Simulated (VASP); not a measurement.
# AgCl (P1) in VASP: single point with PBE

Aim: the single point of AgCl with PBE.

Program: VASP 6.6.1. These are calculated values, not measurements. Logs are shortened: lines on timing, memory, paths and dates and some standing lists are left out, and cuts for length are marked.

### Step 1. The cell of the first run

The typed cell holds 4 atoms: a = 3.985 Å, b = 3.978 Å, c = 6.878 Å, α = 73.16°, β = 74.57°, γ = 60.13°.

### Step 2. Single point, PBE

File INCAR:

```
ALGO = Normal ; EDIFF = 1E-6
ENCUT = 520 ; GGA = PE
ISIF = 2 ; ISMEAR = 0
LASPH = T ; LCHARG = T
LELF = T ; LREAL = F
LVHAR = T ; LWAVE = F
NBANDS = 26 ; NELM = 100
PREC = Accurate ; SIGMA = 0.1
```

File KPOINTS:

```
k-points
0
Gamma
  6 6 6
```

File POSCAR:

```
AgCl
1.0
   -2.7870188693     -0.0228437306     -2.8487165428
   -2.8127389933     -2.8130727396      0.0027643876
   -5.5909179578      2.7757488353      2.8877302376
Ag Cl
2 2
Direct
    1.0000559191      1.0003679192     -0.0000847495
    0.4996953907      0.4997759112      0.4999428325
    0.2492208830      0.2025888725      0.2500840413
    0.7510278072      0.7972672970      0.7500578757
```

Potentials or basis: VASP PAW PBE potentials, release 64 (Ag, Cl).

Started as:

```
$ cat potpaw_PBE.64/Ag/POTCAR potpaw_PBE.64/Cl/POTCAR > POTCAR
$ mpirun -np 1 vasp_std > vasp.out
```

OUTCAR:

```text
EDIFF = 1E-6
   ENCUT = 520
   GGA = PE
   ISIF = 2
   ISMEAR = 0
   LASPH = T
   LREAL = F
   NELM = 100
   PREC = Accurate

 ion  position               nearest neighbor table
   1  0.000  0.000  1.000-   3 2.66   4 2.66   4 2.87   3 2.87   4 2.93   3 2.94
   2  0.500  0.500  0.500-   3 2.67   4 2.67   4 2.86   3 2.86   3 2.93   4 2.94
   3  0.249  0.203  0.250-   1 2.66   2 2.67   2 2.86   1 2.87   2 2.93   1 2.94
   4  0.751  0.797  0.750-   1 2.66   2 2.67   2 2.86   1 2.87   1 2.93   2 2.94

  LATTYP: Found a triclinic cell.
 ALAT       =     3.9896093723
 B/A-ratio  =     0.9971027793
 C/A-ratio  =     1.7473958436
 COS(alpha) =     0.0010763329
 COS(beta)  =     0.3099517289
 COS(gamma) =     0.4996162649

  Lattice vectors:

 A1 = (   0.0257201240,   2.7902290090,  -2.8514809304)
 A2 = (   2.8127389933,   2.8130727396,  -0.0027643876)
 A3 = (   2.8038990885,  -2.7985925659,  -5.7364467804)

Analysis of symmetry for initial positions (statically):
=====================================================================
 Subroutine PRICEL returns:
 Original cell was already a primitive cell.

 Routine SETGRP: Setting up the symmetry group for a
 triclinic supercell.

 Subroutine GETGRP returns: Found  1 space group operations
 (whereof  1 operations were pure point group operations)
 out of a pool of  2 trial point group operations.

The static configuration has the point symmetry C_1 .

Analysis of symmetry for dynamics (positions and initial velocities):
=====================================================================
 Subroutine PRICEL returns:
 Original cell was already a primitive cell.

 Routine SETGRP: Setting up the symmetry group for a
 triclinic supercell.

 Subroutine GETGRP returns: Found  1 space group operations
 (whereof  1 operations were pure point group operations)
 out of a pool of  2 trial point group operations.

The dynamic configuration has the point symmetry C_1 .

 Subroutine INISYM returns: Found  1 space group operations
 (whereof  1 operations are pure point group operations),
 and found     1 'primitive' translations

----------------------------------------------------------------------------------------

                                     Primitive cell

  volume of cell :      89.5211

  direct lattice vectors                    reciprocal lattice vectors
    -2.787018869 -0.022843731 -2.848716543    -0.090828492  0.090559366 -0.262900145
    -2.812738993 -2.813072740  0.002764388    -0.087592235 -0.267815000  0.087842753
    -5.590917958  2.775748835  2.887730238    -0.089517533  0.089592270  0.086860321

  length of vectors
     3.985370993  3.978050594  6.877654479     0.292518888  0.295150170  0.153573692

  position of ions in fractional coordinates (direct lattice)
     0.000055919  0.000367919  0.999915251
     0.499695391  0.499775911  0.499942832
     0.249220883  0.202588873  0.250084041
     0.751027807  0.797267297  0.750057876

  ion indices of the primitive-cell ions
   primitive index   ion index
                 1           1
                 2           2
                 3           3
                 4           4

----------------------------------------------------------------------------------------

 KPOINTS: k-points

Automatic generation of k-mesh.
 Grid dimensions read from file:
 generate k-points for:    6    6    6

 Generating k-lattice:

  Cartesian coordinates                     Fractional coordinates (reciprocal lattice)
    -0.015138082  0.015093228 -0.043816691     0.166666667 -0.000000000  0.000000000
    -0.014598706 -0.044635833  0.014640459     0.000000000  0.166666667  0.000000000
    -0.014919589  0.014932045  0.014476720     0.000000000 -0.000000000  0.166666667

  Length of vectors
     0.048753148  0.049191695  0.025595615

  Shift w.r.t. Gamma in fractional coordinates (k-lattice)
     0.000000000  0.000000000  0.000000000

 Subroutine IBZKPT returns following result:
 ===========================================

 Found    112 irreducible k-points:

 Following reciprocal coordinates:
            Coordinates               Weight
  0.000000  0.000000  0.000000      1.000000
  0.166667 -0.000000 -0.000000      2.000000
  0.333333 -0.000000  0.000000      2.000000
  0.500000 -0.000000  0.000000      1.000000
 -0.000000  0.166667 -0.000000      2.000000
  0.166667  0.166667 -0.000000      2.000000
[... 16 lines left out ...]
  0.333333 -0.000000  0.166667      2.000000
  0.500000  0.000000  0.166667      2.000000
 [... further k-points ...]
   k-points           NKPTS =    112   k-points in BZ     NKDIM =    112   number of bands    NBANDS=     26
   number of dos      NEDOS =    301   number of ions     NIONS =      4
   total plane-waves  NPLWV =  48600
   dimension x,y,z NGX =    30 NGY =   30 NGZ =   54
   dimension x,y,z NGXF=    60 NGYF=   60 NGZF=  108
   ions per type =               2   2
   NGX,Y,Z   is equivalent  to a cutoff of  12.51, 12.54, 13.05 a.u.
   NGXF,Y,Z  is equivalent  to a cutoff of  25.03, 25.07, 26.11 a.u.
 SYSTEM =  unknown system
   PREC   = accura    normal or accurate (medium, high low for compatibility)
   ISTART =      0    job   : 0-new  1-cont  2-samecut
   ICHARG =      2    charge: 1-file 2-atom 10-const
   ISPIN  =      1    spin polarized calculation?
   LNONCOLLINEAR =      F non collinear calculations
   LSORBIT =      F    spin-orbit coupling
   LASPH  =      T    aspherical Exc in radial PAW
   ENCUT  =  520.0 eV  38.22 Ry    6.18 a.u.   7.41  7.40 12.79*2*pi/ulx,y,z
   NELM   =    100;   NELMIN=  2; NELMDL= -5     # of ELM steps
   EDIFF  = 0.1E-05   stopping-criterion for ELM
   LREAL  =      F    real-space projection
   EDIFFG = 0.1E-04   stopping-criterion for IOM
   NSW    =      0    number of steps for IOM
   IBRION =     -1    ionic relax: 0-MD 1-quasi-New 2-CG
   NFREE  =      0    steps in history (QN), initial steepest desc. (CG)
   ISIF   =      2    stress and relaxation
   ISYM   =      2    0-nonsym 1-usesym 2-fastsym
   POTIM  = 0.5000    time-step for ionic-motion
   TEBEG  =    0.0;   TEEND  =   0.0 temperature during run
   PSTRESS=    0.0 pullay stress
   NELECT =      36.0000    total number of electrons
   NUPDOWN=      -1.0000    fix difference up-down
   EMIN   =  10.00;   EMAX   =-10.00  energy-range for DOS
   EFERMI =   0.00;   METHOD = LEGACY
   ISMEAR =     0;   SIGMA  =   0.10  broadening in eV -4-tet -1-fermi 0-gaus
   EFERMI_NEDOS =   21; number of points for ismear=-14 and -15
   IALGO  =     38    algorithm
   IMIX   =      4    mixing-type and parameters
     AMIX     =   0.40;   BMIX     =  1.00
     AMIX_MAG =   1.60;   BMIX_MAG =  1.00
  volume/ion in A,a.u.               =      22.38       151.03
  Fermi-wavevector in a.u.,A,eV,Ry     =   1.208372  2.283491 19.866708  1.460162
  Thomas-Fermi vector in A             =   2.343981
   LORBIT       =      0    0 simple, 1 ext, 2 COOP (PROOUT), +10 PAW based schemes
   GGA     = PE    functional components
   LHFCALC =     F    Hartree Fock is set to
   AEXX    =    0.0000 exact exchange contribution
   IVDW    =     0    specifies the selected vdW correction
   LEPSILON=     F    determine dielectric tensor
   LRPA    =     F    only Hartree local field effects (RPA)
 non-spin polarized calculation
 Gauss-broadening in eV      SIGMA  =   0.10
  energy-cutoff  :      520.00
  volume of cell :       89.52
 maximum number of plane-waves:      2437
 NGX is ok and might be reduce to    30

 number of electron      35.9999991 magnetization

 Free energy of the ion-electron system (eV)
  ---------------------------------------------------
  ext. energy  EPLUGINS =         0.00000000
  ---------------------------------------------------
  free energy    TOTEN  =       -10.80232861 eV

  energy without entropy =      -10.80232861  energy(sigma->0) =      -10.80232861

 E-fermi :   3.7598     XC(G=0):  -9.7063

 val. band max:        3.2953978195   @ k =   0.1667   0.5000   0.3333
 cond. band min:       4.2727951188   @ k =   0.0000   0.0000   0.0000
 fundamental gap:      0.9773972994
 Fermi energy:         3.7597560797

 k-point     1 :       0.0000    0.0000    0.0000
  band No.  band energies     occupation
      1     -11.6511      2.00000
      2     -11.2549      2.00000
      3      -1.7141      2.00000
      4      -0.7191      2.00000
      5      -0.6234      2.00000
      6       0.9028      2.00000
[... 18 lines left out ...]
     25      14.1929      0.00000
     26      14.2246      0.00000

 k-point     2 :       0.1667   -0.0000   -0.0000
  band No.  band energies     occupation
      1     -11.5710      2.00000
      2     -11.2412      2.00000
      3      -1.5032      2.00000
      4      -0.6766      2.00000
      5      -0.5622      2.00000
      6      -0.0693      2.00000
[... 18 lines left out ...]
     25      12.9118      0.00000
     26      13.7466      0.00000

 k-point     3 :       0.3333   -0.0000    0.0000
  band No.  band energies     occupation
      1     -11.3953      2.00000
      2     -11.2214      2.00000
      3      -1.1225      2.00000
      4      -0.9012      2.00000
      5      -0.5526      2.00000
      6      -0.5379      2.00000
[... 18 lines left out ...]
     25      12.8313      0.00000
     26      13.0587      0.00000

 k-point     4 :       0.5000   -0.0000    0.0000
  band No.  band energies     occupation
      1     -11.2585      2.00000
      2     -11.2563      2.00000
      3      -1.0534      2.00000
      4      -1.0503      2.00000
      5      -0.5572      2.00000
      6      -0.5489      2.00000
[... 18 lines left out ...]
     25      12.9104      0.00000
     26      12.9140      0.00000

 k-point     5 :      -0.0000    0.1667   -0.0000
  band No.  band energies     occupation
      1     -11.5682      2.00000
      2     -11.2431      2.00000
      3      -1.4705      2.00000
      4      -0.6522      2.00000
      5      -0.5865      2.00000
      6      -0.2085      2.00000
[... 18 lines left out ...]
     25      13.0808      0.00000
     26      13.5298      0.00000

 k-point     6 :       0.1667    0.1667   -0.0000
  band No.  band energies     occupation
      1     -11.5625      2.00000
      2     -11.2492      2.00000
      3      -1.4512      2.00000
      4      -0.6731      2.00000
      5      -0.5087      2.00000
      6      -0.0190      2.00000
[... 427 lines left out ...]
 k-point    21 :      -0.0000    0.0000    0.1667
  band No.  band energies     occupation
      1     -11.6264      2.00000
      2     -11.2835      2.00000
      3      -1.5940      2.00000
      4      -0.6707      2.00000
      5      -0.5725      2.00000
      6       0.5250      2.00000
[... 18 lines left out ...]
     25      14.0014      0.00000
     26      14.0277      0.00000

 k-point    22 :       0.1667   -0.0000    0.1667
  band No.  band energies     occupation
      1     -11.5579      2.00000
      2     -11.2562      2.00000
      3      -1.3997      2.00000
      4      -0.6159      2.00000
      5      -0.5747      2.00000
      6      -0.0448      2.00000
[... 18 lines left out ...]
     25      13.1679      0.00000
     26      13.6498      0.00000

 k-point    23 :       0.3333   -0.0000    0.1667
  band No.  band energies     occupation
      1     -11.3886      2.00000
      2     -11.2286      2.00000
      3      -0.9972      2.00000
      4      -0.8454      2.00000
      5      -0.6115      2.00000
      6      -0.4653      2.00000
[... 18 lines left out ...]
     25      12.6411      0.00000
     26      13.2857      0.00000

 k-point    24 :       0.5000    0.0000    0.1667
  band No.  band energies     occupation
      1     -11.2583      2.00000
      2     -11.2561      2.00000
      3      -1.3671      2.00000
      4      -0.8365      2.00000
      5      -0.6142      2.00000
      6      -0.5777      2.00000
[... 18 lines left out ...]
     25      12.2590      0.00000
     26      13.6811      0.00000

 [... further k-points ...]

------------------------ aborting loop because EDIFF is reached ----------------------------------------

  FORCE on cell =-STRESS in cart. coord.  units (eV):
  Direction    XX          YY          ZZ          XY          YZ          ZX
  --------------------------------------------------------------------------------------
  -------------------------------------------------------------------------------------
  Total       -0.0887809     -0.0886600     -0.1024124     -0.0110930      0.0121656     -0.0030076
  in kB       -1.5889298     -1.5867651     -1.8328944     -0.1985342      0.2177309     -0.0538281
  external PRESSURE =      -1.6695298 kB  Pullay stress =       0.0000000 kB

 VOLUME and BASIS-vectors are now :
 -----------------------------------------------------------------------------
  energy-cutoff  :      520.00
  volume of cell :       89.52
      direct lattice vectors                 reciprocal lattice vectors
    -2.787018869 -0.022843731 -2.848716543    -0.090828492  0.090559366 -0.262900145
    -2.812738993 -2.813072740  0.002764388    -0.087592235 -0.267815000  0.087842753
    -5.590917958  2.775748835  2.887730238    -0.089517533  0.089592270  0.086860321

 POSITION                                       TOTAL-FORCE (eV/Angst)
 -----------------------------------------------------------------------------------
     -5.59163      2.77448      2.88733         0.000531      0.000620      0.000488
     -5.59354     -0.02961      0.02159        -0.000595     -0.000243     -0.000498
     -2.66261      0.11858      0.01278         0.005500      0.006618     -0.000271
     -8.52915     -0.17795      0.02870        -0.005436     -0.006996      0.000281
 -----------------------------------------------------------------------------------
    total drift:                               -0.000002     -0.000014     -0.000004

  FREE ENERGIE OF THE ION-ELECTRON SYSTEM (eV)
  ---------------------------------------------------
  free  energy   TOTEN  =       -10.8023286147 eV

  energy  without entropy=      -10.8023286147  energy(sigma->0) =      -10.80232861
```

Run time: 3.7 min. Hardware: 1 thread of Intel Xeon Platinum 8488C (Sapphire Rapids), shared host; peak memory 0.36 GiB.

Results:

```
Free energy            : -10.8023 eV
Pressure               : -0.2 GPa
Largest force          : 0.009 eV/Å
Band gap on the k mesh : 0.98 eV (least direct gap 1.05 eV)
```

Forces on the atoms (eV/Å):
```
Ag   0.001  0.001  0.000
Ag  -0.001  0.000  0.000
Cl   0.005  0.007  0.000
Cl  -0.005 -0.007  0.000
```
